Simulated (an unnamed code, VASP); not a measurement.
One calculation of SnH2, two programs

```
Sn H
1.0
    -1.51034    2.75042    3.09984
     1.51034   -2.75042    3.09984
     1.51034    2.75042   -3.09984
Sn H
1 2
Direct
  0.00000 0.50000 0.50000
  0.50000 0.62617 0.12617
  0.50000 0.37383 0.87383
```

Alike in both runs: functional PBE; k mesh 5 × 5 × 5; occupations gaussian, width 0.15 eV; no spin polarisation.

The unnamed code relaxed the structure, and its values are those at the end. VASP's run is a single point on that final structure, the one shown.

```csv
,VASP,unnamed code
version,VASP 6.6.1,unnamed code
potentials or method,"VASP PAW PBE potentials, release 64 (Sn_d, H), cutoff 500 eV","scalar-relativistic, plane waves, PAW"
valence electrons in the cell,16,16
```

The unnamed code gave:

* gap on the k mesh at the Fermi level (eV): none
* pressure (GPa): 0.4
* rms of the force components (eV/Å): 0.011

Problem. Estimate VASP's values.

Solution. gap on the k mesh at the Fermi level (eV): none; pressure (GPa): 0.2; rms of the force components (eV/Å): 0.013.

A gap of «none» marks a metal or a gap that the smearing closes. With one functional, cell and mesh, what is left measures potentials, basis and numerics.

The k mesh is coarse, so the values compare programs but aren't converged.

Cost of the runs:

|  | unnamed code | VASP |
| --- | --- | --- |
| wall time | 20 s | not given |
| run on | 1 thread | 1 core |
| processor | Arm Neoverse V1 | Intel Xeon 8259CL |
| launch command | `dft run input.yaml --threads 1 --pin off --max-ram 2560MiB --backend cpu --events-out ev --progress --plain --runs-dir out` | `mpirun -np 1 vasp_std > vasp.out` |

Each time is that of a single run on a host shared with other jobs, which can slow it. The unnamed code's time covers its whole relaxation, of 15 steps. The unnamed code was a development build.
